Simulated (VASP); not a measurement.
Set up this calculation in VASP 6.6.1, as the native input.

| Item | Value |
| --- | --- |
| Task | single point |
| Functional | r2SCAN |
| Potentials or basis | VASP PAW PBE potentials, release 64 (Si, C) |
| Cutoff | 520 eV |
| k mesh | 8 × 8 × 2 |
| Occupations | gaussian, width 0.01 eV |
| Spin | no spin polarisation |
| Dipole correction | no |
| Further INCAR settings | ALGO = Normal; EDIFF = 1e-06; NBANDS = 36 |

Crystal: SiC.

```
Si C
1.0
     3.07853    0.00000    0.00000
    -1.53927    2.66609    0.00000
     0.00000    0.00000   15.10610
Si C
6 6
Direct
  0.00000 0.00000 0.12504
  0.00000 0.00000 0.62504
  0.33333 0.66667 0.29182
  0.66667 0.33333 0.79182
  0.33333 0.66667 0.95830
  0.66667 0.33333 0.45830
  0.00000 0.00000 0.99968
  0.00000 0.00000 0.49968
  0.33333 0.66667 0.16684
  0.66667 0.33333 0.66684
  0.33333 0.66667 0.83331
  0.66667 0.33333 0.33331
```

One way to write it, as run:

POSCAR

```
SiC
1.0
    3.0785302519      0.0000000000      0.0000000000
   -1.5392651259      2.6660854044      0.0000000000
    0.0000000000      0.0000000000     15.1060956033
Si C
6 6
Direct
    0.0000000000      0.0000000000      0.1250369565
    0.0000000000      0.0000000000      0.6250369565
    0.3333333333      0.6666666667      0.2918182625
    0.6666666667      0.3333333333      0.7918182625
    0.3333333333      0.6666666667      0.9583025972
    0.6666666667      0.3333333333      0.4583025972
    0.0000000000      0.0000000000     -0.0003167564
    0.0000000000      0.0000000000      0.4996832436
    0.3333333333      0.6666666667      0.1668443916
    0.6666666667      0.3333333333      0.6668443916
    0.3333333333      0.6666666667      0.8333145485
    0.6666666667      0.3333333333      0.3333145485
```

INCAR.step1

```
SYSTEM = SiC
ALGO = Normal ; EDIFF = 1E-4
ENCUT = 520 ; GGA = PE
ISMEAR = 0 ; LASPH = .TRUE.
LCHARG = .FALSE. ; LREAL = .FALSE.
LWAVE = .TRUE. ; NBANDS = 36
NELM = 60 ; PREC = Accurate
SIGMA = 0.01
```

INCAR.step2

```
SYSTEM = SiC
ALGO = Normal ; EDIFF = 1E-6
ENCUT = 520 ; ISIF = 2
ISMEAR = 0 ; ISTART = 1
LASPH = .TRUE. ; LCHARG = .FALSE.
LMIXTAU = .TRUE. ; LREAL = .FALSE.
LWAVE = .FALSE. ; METAGGA = R2SCAN
NBANDS = 36 ; NELM = 60
PREC = Accurate ; SIGMA = 0.01
```

KPOINTS

```
k-points
0
G
  8 8 2
  0 0 0
```

Potentials or basis: VASP PAW PBE potentials, release 64 (Si, C).

The run is started by

```console
$ cat potpaw_PBE.64/Si/POTCAR potpaw_PBE.64/C/POTCAR > POTCAR
$ cp INCAR.step1 INCAR
$ mpirun -np 1 vasp_std > vasp.out
$ cp INCAR.step2 INCAR
$ mpirun -np 1 vasp_std > vasp.out
```

It gave:

The pressure is -0.2 GPa and the band gap on the k mesh is 2.40 eV (least direct gap 3.56 eV).

Caveat: the PAW data sets were made with another functional, which shifts forces and pressure a little.

Run time: 2.9 min on 1 thread of Intel(R) Xeon(R) 6975P-C (Granite Rapids) (shared host), peak memory 0.27 GiB.
